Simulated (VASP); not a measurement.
Wanted: the native input for a VASP 6.6.1 run.

```
Task                   : single point
Functional             : PBE
Potentials or basis    : VASP PAW PBE potentials, release 64 (Hf_pv, Br)
Cutoff                 : 520 eV
k mesh                 : 3 × 3 × 3
Occupations            : gaussian, width 0.1 eV
Spin                   : no spin polarisation
Dipole correction      : no
Further INCAR settings : ALGO = Normal; EDIFF = 1e-07; NBANDS = 32
```

The structure of Hf4Br lies in POSCAR:

```
Hf4Br
1.0
    2.9867157020      1.7243811146      4.7739812797
   -2.9867157020      1.7243811146      4.7739812797
    0.0000000000     -3.4487622291      4.7739812797
Hf Br
4 1
Direct
    0.5000000000      0.5000000000      0.5000000000
    0.5000000000      0.5000000000      0.0000000000
    0.0000000000      0.5000000000      0.5000000000
    0.5000000000      0.0000000000      0.5000000000
    0.0000000000      0.0000000000      0.0000000000
```

The cell was generated, and may not be a known phase.

The input as run:

INCAR

```
SYSTEM = Hf4Br
  PREC = Accurate
  ENCUT = 520
  EDIFF = 1E-7
  ISMEAR = 0
  SIGMA = 0.1
  LREAL = .False.
  LASPH = .True.
  NELM = 80
  ALGO = Normal
  ISIF = 2
  LWAVE = .False.
  LCHARG = .True.
  GGA = PE
  LELF = .True.
  LVHAR = .True.
  NBANDS = 32
```

KPOINTS

```
regular mesh
0
Gamma
  3 3 3
  0 0 0
```

Potentials or basis: VASP PAW PBE potentials, release 64 (Hf_pv, Br).

Command:

```console
$ cat potpaw_PBE.64/Hf_pv/POTCAR potpaw_PBE.64/Br/POTCAR > POTCAR
$ mpirun -np 1 vasp_std > vasp.out
```

Results of the run:

The pressure is -0.1 GPa. The band gap on the k mesh is zero (an odd number of electrons rules out a gap without spin polarisation).

Caveat: the k points lie up to 0.43 Å⁻¹ apart, too coarse for converged energies and pressures of a metal; spin-orbit coupling is left out, which moves the levels of the heavy elements.

Wall time 110 s on 1 thread of Intel Xeon 8259CL, on a shared host, peak memory 0.31 GiB.
